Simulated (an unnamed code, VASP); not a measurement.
# Two plane-wave programs on LuSc4Se3

```
CELL_PARAMETERS angstrom
4.85954 0.00000 0.00000
0.00000 4.85954 0.00000
0.00000 0.00000 4.85954
ATOMIC_POSITIONS crystal
Lu 0.00000 0.00000 0.00000
Sc 0.50000 0.00000 0.00000
Sc 0.00000 0.50000 0.00000
Sc 0.00000 0.00000 0.50000
Sc 0.50000 0.50000 0.50000
Se 0.00000 0.50000 0.50000
Se 0.50000 0.00000 0.50000
Se 0.50000 0.50000 0.00000
```

Alike in both runs: task relaxation of cell and atoms; functional PBE; k mesh 4 × 4 × 4; occupations gaussian, width 0.1 eV; no spin polarisation.

|  | VASP | unnamed code |
| --- | --- | --- |
| version | VASP 6.6.1 | unnamed code |
| potentials or method | VASP PAW PBE potentials, release 64 (Lu, Sc_sv, Se), cutoff 600 eV | scalar-relativistic, plane waves, PAW |
| valence electrons in the cell | 87 | 117 |

VASP gave:

| Property | Result |
| --- | --- |
| gap on the k mesh at the Fermi level, each at its own relaxed structure (eV) | none |
| relaxed volume (Å³/atom) | 22.53 |
| relaxed cell length with the largest relative difference (Å) | 5.649 |

**Question.** Estimate the unnamed code's values.

**Answer.** gap on the k mesh at the Fermi level, each at its own relaxed structure (eV): none; relaxed volume (Å³/atom): 22.38; relaxed cell length with the largest relative difference (Å): 5.636.

A gap of «none» marks a metal or a gap that the smearing closes. VASP's potentials hold 87 valence electrons a cell and the unnamed code's 117, so a difference there can come from the potentials and not from the codes.

Spin-orbit coupling is off throughout. Noted on VASP's run: the volume moved by over 15 %.

Time and hardware:

- unnamed code: 103 s of wall time on 1 thread of an Arm Neoverse V1, started by `dft run input.yaml --threads 1 --pin off --max-ram 2048MiB --backend cpu --events-out ev --progress --plain --runs-dir out`.

Each time is that of a single run on a host shared with other jobs, which can slow it. The unnamed code's time covers its whole relaxation, of 9 steps. The unnamed code was a development build. These times show the scale of the cost.
